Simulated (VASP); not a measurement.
# LuGe (Fm-3m) in VASP: notebook

Runs on LuGe. Level: PBE. Tasks: single point, relaxation of cell and atoms.

Program: VASP 6.6.1. These are calculated values, not measurements. Logs are shortened: lines on timing, memory, paths and dates and some standing lists are left out, and cuts for length are marked.

**1. The cell of the first run**

The structure is cubic, space group Fm-3m (No. 225). Conventional cell: a = 5.740 Å, b = 5.740 Å, c = 5.740 Å, α = 90.00°, β = 90.00°, γ = 90.00°. Within 3.8 Å of Lu (site symmetry m-3m) lie 6 Ge at 2.87 Å. Ge (site symmetry m-3m) has 6 Lu at 2.87 Å within 3.8 Å.

**2. Single point, PBE**

INCAR reads:

```
SYSTEM = LuGe
PREC = Accurate
ENCUT = 600
EDIFF = 1E-6
ISMEAR = -1
SIGMA = 0.1
LREAL = .False.
LASPH = .True.
NELM = 120
ALGO = Normal
ISIF = 2
LWAVE = .False.
LCHARG = .False.
GGA = PE
NBANDS = 26
GGA_COMPAT = .False.
```

KPOINTS reads:

```
regular mesh
0
Gamma
  10 10 10
  0 0 0
```

POSCAR reads:

```
LuGe
1.0
    0.0000000000      2.8700057514      2.8700057514
    2.8700057514      0.0000000000      2.8700057514
    2.8700057514      2.8700057514      0.0000000000
Lu Ge
1 1
Direct
    0.5000000000      0.5000000000      0.5000000000
    0.0000000000      0.0000000000      0.0000000000
```

Potentials or basis: VASP PAW PBE potentials, release 64 (Lu, Ge_d).

Launch:

```sh
> cat potpaw_PBE.64/Lu/POTCAR potpaw_PBE.64/Ge_d/POTCAR > POTCAR
> mpirun -np 1 vasp_std > vasp.out
```

OUTCAR:

```text
SYSTEM = LuGe
   PREC = Accurate
   ENCUT = 600
   EDIFF = 1E-6
   ISMEAR = -1
   LREAL = .False.
   LASPH = .True.
   NELM = 120
   ISIF = 2
   GGA = PE

 ion  position               nearest neighbor table
   1  0.500  0.500  0.500-   2 2.87   2 2.87   2 2.87   2 2.87   2 2.87   2 2.87
   2  0.000  0.000  0.000-   1 2.87   1 2.87   1 2.87   1 2.87   1 2.87   1 2.87

  LATTYP: Found a face centered cubic cell.
 ALAT       =     5.7400115028

  Lattice vectors:

 A1 = (   0.0000000000,   2.8700057514,   2.8700057514)
 A2 = (   2.8700057514,   0.0000000000,   2.8700057514)
 A3 = (   2.8700057514,   2.8700057514,   0.0000000000)

Analysis of symmetry for initial positions (statically):
=====================================================================
 Subroutine PRICEL returns:
 Original cell was already a primitive cell.

 Routine SETGRP: Setting up the symmetry group for a
 face centered cubic supercell.

 Subroutine GETGRP returns: Found 48 space group operations
 (whereof 48 operations were pure point group operations)
 out of a pool of 48 trial point group operations.

The static configuration has the point symmetry O_h .

Analysis of symmetry for dynamics (positions and initial velocities):
=====================================================================
 Subroutine PRICEL returns:
 Original cell was already a primitive cell.

 Routine SETGRP: Setting up the symmetry group for a
 face centered cubic supercell.

 Subroutine GETGRP returns: Found 48 space group operations
 (whereof 48 operations were pure point group operations)
 out of a pool of 48 trial point group operations.

The dynamic configuration has the point symmetry O_h .

 Subroutine INISYM returns: Found 48 space group operations
 (whereof 48 operations are pure point group operations),
 and found     1 'primitive' translations

----------------------------------------------------------------------------------------

                                     Primitive cell

  volume of cell :      47.2801

  direct lattice vectors                    reciprocal lattice vectors
     0.000000000  2.870005751  2.870005751    -0.174215679  0.174215679  0.174215679
     2.870005751  0.000000000  2.870005751     0.174215679 -0.174215679  0.174215679
     2.870005751  2.870005751  0.000000000     0.174215679  0.174215679 -0.174215679

  length of vectors
     4.058801058  4.058801058  4.058801058     0.301750407  0.301750407  0.301750407

  position of ions in fractional coordinates (direct lattice)
     0.500000000  0.500000000  0.500000000
     0.000000000  0.000000000  0.000000000

  ion indices of the primitive-cell ions
   primitive index   ion index
                 1           1
                 2           2

----------------------------------------------------------------------------------------

 KPOINTS: regular mesh

Automatic generation of k-mesh.
 Grid dimensions read from file:
 generate k-points for:   10   10   10

 Generating k-lattice:

  Cartesian coordinates                     Fractional coordinates (reciprocal lattice)
    -0.017421568  0.017421568  0.017421568     0.100000000  0.000000000  0.000000000
     0.017421568 -0.017421568  0.017421568     0.000000000  0.100000000  0.000000000
     0.017421568  0.017421568 -0.017421568     0.000000000  0.000000000  0.100000000

  Length of vectors
     0.030175041  0.030175041  0.030175041

  Shift w.r.t. Gamma in fractional coordinates (k-lattice)
     0.000000000  0.000000000  0.000000000

 Subroutine IBZKPT returns following result:
 ===========================================

 Found     47 irreducible k-points:

 Following reciprocal coordinates:
            Coordinates               Weight
  0.000000  0.000000  0.000000      1.000000
  0.100000  0.000000  0.000000      8.000000
  0.200000  0.000000  0.000000      8.000000
  0.300000  0.000000  0.000000      8.000000
  0.400000  0.000000  0.000000      8.000000
  0.500000  0.000000  0.000000      4.000000
[... 16 lines left out ...]
  0.300000  0.300000  0.000000      6.000000
  0.400000  0.300000  0.000000     24.000000
 [... further k-points ...]
   k-points           NKPTS =     47   k-points in BZ     NKDIM =     47   number of bands    NBANDS=     26
   number of dos      NEDOS =    301   number of ions     NIONS =      2
   total plane-waves  NPLWV =  32768
   dimension x,y,z NGX =    32 NGY =   32 NGZ =   32
   dimension x,y,z NGXF=    64 NGYF=   64 NGZF=   64
   ions per type =               1   1
   NGX,Y,Z   is equivalent  to a cutoff of  13.11, 13.11, 13.11 a.u.
   NGXF,Y,Z  is equivalent  to a cutoff of  26.21, 26.21, 26.21 a.u.
 SYSTEM =  LuGe
   PREC   = accura    normal or accurate (medium, high low for compatibility)
   ISTART =      0    job   : 0-new  1-cont  2-samecut
   ICHARG =      2    charge: 1-file 2-atom 10-const
   ISPIN  =      1    spin polarized calculation?
   LNONCOLLINEAR =      F non collinear calculations
   LSORBIT =      F    spin-orbit coupling
   LASPH  =      T    aspherical Exc in radial PAW
   ENCUT  =  600.0 eV  44.10 Ry    6.64 a.u.   8.11  8.11  8.11*2*pi/ulx,y,z
   NELM   =    120;   NELMIN=  2; NELMDL= -5     # of ELM steps
   EDIFF  = 0.1E-05   stopping-criterion for ELM
   LREAL  =      F    real-space projection
   EDIFFG = 0.1E-04   stopping-criterion for IOM
   NSW    =      0    number of steps for IOM
   IBRION =     -1    ionic relax: 0-MD 1-quasi-New 2-CG
   NFREE  =      0    steps in history (QN), initial steepest desc. (CG)
   ISIF   =      2    stress and relaxation
   ISYM   =      2    0-nonsym 1-usesym 2-fastsym
   POTIM  = 0.5000    time-step for ionic-motion
   TEBEG  =    0.0;   TEEND  =   0.0 temperature during run
   PSTRESS=    0.0 pullay stress
   NELECT =      39.0000    total number of electrons
   NUPDOWN=      -1.0000    fix difference up-down
   EMIN   =  10.00;   EMAX   =-10.00  energy-range for DOS
   EFERMI =   0.00;   METHOD = LEGACY
   ISMEAR =    -1;   SIGMA  =   0.10  broadening in eV -4-tet -1-fermi 0-gaus
   EFERMI_NEDOS =   21; number of points for ismear=-14 and -15
   IALGO  =     38    algorithm
   IMIX   =      4    mixing-type and parameters
     AMIX     =   0.40;   BMIX     =  1.00
     AMIX_MAG =   1.60;   BMIX_MAG =  1.00
  volume/ion in A,a.u.               =      23.64       159.53
  Fermi-wavevector in a.u.,A,eV,Ry     =   1.535337  2.901365 32.072448  2.357258
  Thomas-Fermi vector in A             =   2.642139
   LORBIT       =      0    0 simple, 1 ext, 2 COOP (PROOUT), +10 PAW based schemes
   GGA     = PE    functional components
   LHFCALC =     F    Hartree Fock is set to
   AEXX    =    0.0000 exact exchange contribution
   IVDW    =     0    specifies the selected vdW correction
   LEPSILON=     F    determine dielectric tensor
   LRPA    =     F    only Hartree local field effects (RPA)
 non-spin polarized calculation
  energy-cutoff  :      600.00
  volume of cell :       47.28
 maximum number of plane-waves:      1596
   NGX = 17   NGY = 17   NGZ = 17

 number of electron      39.0000013 magnetization

 Free energy of the ion-electron system (eV)
  ---------------------------------------------------
  ext. energy  EPLUGINS =         0.00000000
  ---------------------------------------------------
  free energy    TOTEN  =       -10.19440790 eV

  energy without entropy =      -10.14127313  energy(sigma->0) =      -10.16784052

 E-fermi :   3.1315     XC(G=0): -10.8789

 val. band max:        3.1029681741   @ k =   0.5000   0.4000   0.1000
 cond. band min:       3.2459808689   @ k =   0.4000   0.2000   0.0000
 fundamental gap:      0.1430126948
 Fermi energy:         3.1315041253

 k-point     1 :       0.0000    0.0000    0.0000
  band No.  band energies     occupation
      1     -52.4413      2.00000
      2     -23.0771      2.00000
      3     -23.0771      2.00000
      4     -23.0771      2.00000
      5     -20.1790      2.00000
      6     -20.1790      2.00000
[... 18 lines left out ...]
     25       6.2361      0.00000
     26       8.5655      0.00000

 k-point     2 :       0.1000    0.0000    0.0000
  band No.  band energies     occupation
      1     -52.4410      2.00000
      2     -23.0884      2.00000
      3     -23.0800      2.00000
      4     -23.0800      2.00000
      5     -20.1764      2.00000
      6     -20.1764      2.00000
[... 18 lines left out ...]
     25       7.3602      0.00000
     26       9.4428      0.00000

 k-point     3 :       0.2000    0.0000    0.0000
  band No.  band energies     occupation
      1     -52.4402      2.00000
      2     -23.1180      2.00000
      3     -23.0876      2.00000
      4     -23.0876      2.00000
      5     -20.1695      2.00000
      6     -20.1695      2.00000
[... 18 lines left out ...]
     25       8.8618      0.00000
     26      10.8925      0.00000

 k-point     4 :       0.3000    0.0000    0.0000
  band No.  band energies     occupation
      1     -52.4393      2.00000
      2     -23.1542      2.00000
      3     -23.0970      2.00000
      4     -23.0970      2.00000
      5     -20.1611      2.00000
      6     -20.1611      2.00000
[... 18 lines left out ...]
     25      10.3638      0.00000
     26      10.6101      0.00000

 k-point     5 :       0.4000    0.0000    0.0000
  band No.  band energies     occupation
      1     -52.4386      2.00000
      2     -23.1831      2.00000
      3     -23.1045      2.00000
      4     -23.1045      2.00000
      5     -20.1545      2.00000
      6     -20.1545      2.00000
[... 18 lines left out ...]
     25      11.2471      0.00000
     26      11.2471      0.00000

 k-point     6 :       0.5000    0.0000    0.0000
  band No.  band energies     occupation
      1     -52.4383      2.00000
      2     -23.1941      2.00000
      3     -23.1074      2.00000
      4     -23.1074      2.00000
      5     -20.1521      2.00000
      6     -20.1521      2.00000
[... 427 lines left out ...]
 k-point    21 :      -0.3000    0.2000    0.0000
  band No.  band energies     occupation
      1     -52.4383      2.00000
      2     -23.1686      2.00000
      3     -23.1206      2.00000
      4     -23.1071      2.00000
      5     -20.1675      2.00000
      6     -20.1517      2.00000
[... 18 lines left out ...]
     25       9.8088      0.00000
     26      12.2852      0.00000

 k-point    22 :      -0.2000    0.2000    0.0000
  band No.  band energies     occupation
      1     -52.4390      2.00000
      2     -23.1525      2.00000
      3     -23.1079      2.00000
      4     -23.0999      2.00000
      5     -20.1702      2.00000
      6     -20.1545      2.00000
[... 18 lines left out ...]
     25      10.2976      0.00000
     26      11.9487      0.00000

 k-point    23 :       0.3000    0.3000    0.0000
  band No.  band energies     occupation
      1     -52.4387      2.00000
      2     -23.1543      2.00000
      3     -23.1038      2.00000
      4     -23.1038      2.00000
      5     -20.1769      2.00000
      6     -20.1632      2.00000
[... 18 lines left out ...]
     25       8.6509      0.00000
     26      10.8273      0.00000

 k-point    24 :       0.4000    0.3000    0.0000
  band No.  band energies     occupation
      1     -52.4382      2.00000
      2     -23.1650      2.00000
      3     -23.1131      2.00000
      4     -23.1096      2.00000
      5     -20.1740      2.00000
      6     -20.1664      2.00000
[... 18 lines left out ...]
     25       9.1479      0.00000
     26      10.1928      0.00000

 [... further k-points ...]
[... 5 lines left out ...]
  --------------------------------------------------------------------------------------
  -------------------------------------------------------------------------------------
  Total        0.0645491      0.0645491      0.0645491      0.0000000      0.0000000     -0.0000000
  in kB        2.1873712      2.1873712      2.1873712      0.0000000      0.0000000     -0.0000000
  external PRESSURE =       2.1873712 kB  Pullay stress =       0.0000000 kB

 VOLUME and BASIS-vectors are now :
 -----------------------------------------------------------------------------
  energy-cutoff  :      600.00
  volume of cell :       47.28
      direct lattice vectors                 reciprocal lattice vectors
     0.000000000  2.870005751  2.870005751    -0.174215679  0.174215679  0.174215679
     2.870005751  0.000000000  2.870005751     0.174215679 -0.174215679  0.174215679
     2.870005751  2.870005751  0.000000000     0.174215679  0.174215679 -0.174215679

 POSITION                                       TOTAL-FORCE (eV/Angst)
 -----------------------------------------------------------------------------------
      2.87001      2.87001      2.87001         0.000000      0.000000      0.000000
      0.00000      0.00000      0.00000         0.000000      0.000000      0.000000
 -----------------------------------------------------------------------------------
    total drift:                                0.000000     -0.000000      0.000000

  FREE ENERGIE OF THE ION-ELECTRON SYSTEM (eV)
  ---------------------------------------------------
  free  energy   TOTEN  =       -10.1944079016 eV

  energy  without entropy=      -10.1412731287  energy(sigma->0) =      -10.16784052
```

Run time: 46 s. Hardware: 1 thread of Intel Xeon 8481C, shared host; peak memory 0.24 GiB.

What came out:

```
Free energy            : -10.1944 eV
Pressure               : 0.2 GPa
Band gap on the k mesh : zero (an odd number of electrons rules out a gap without spin polarisation)
```

Levels at points of the mesh, in eV from the Fermi level:
| k point | band 16 | band 17 | band 18 | band 19 | band 20 | band 21 | band 22 | band 23 | band 24 | band 25 |
| --- | --- | --- | --- | --- | --- | --- | --- | --- | --- | --- |
| (0.00, 0.00, 0.00) | -4.32 | -4.32 | 2.16 | 2.16 | 2.16 | 2.63 | 2.63 | 2.63 | 3.10 | 3.10 |
| (0.50, 0.00, 0.00) | -4.32 | -4.29 | -3.93 | -0.67 | -0.67 | 4.69 | 4.69 | 4.76 | 4.77 | 7.96 |
| (0.50, 0.50, 0.00) | -4.33 | -4.33 | -2.04 | 0.17 | 0.75 | 0.75 | 3.55 | 4.23 | 5.51 | 5.51 |

Caveat: spin-orbit coupling is left out, which moves the levels of the heavy elements; an odd number of electrons without spin polarisation forces a metal; a magnetic or distorted state may lie lower.

(Continued in part 2 of 2.)

The gap in the log of VASP goes by the Fermi energy; the results here count the filled bands.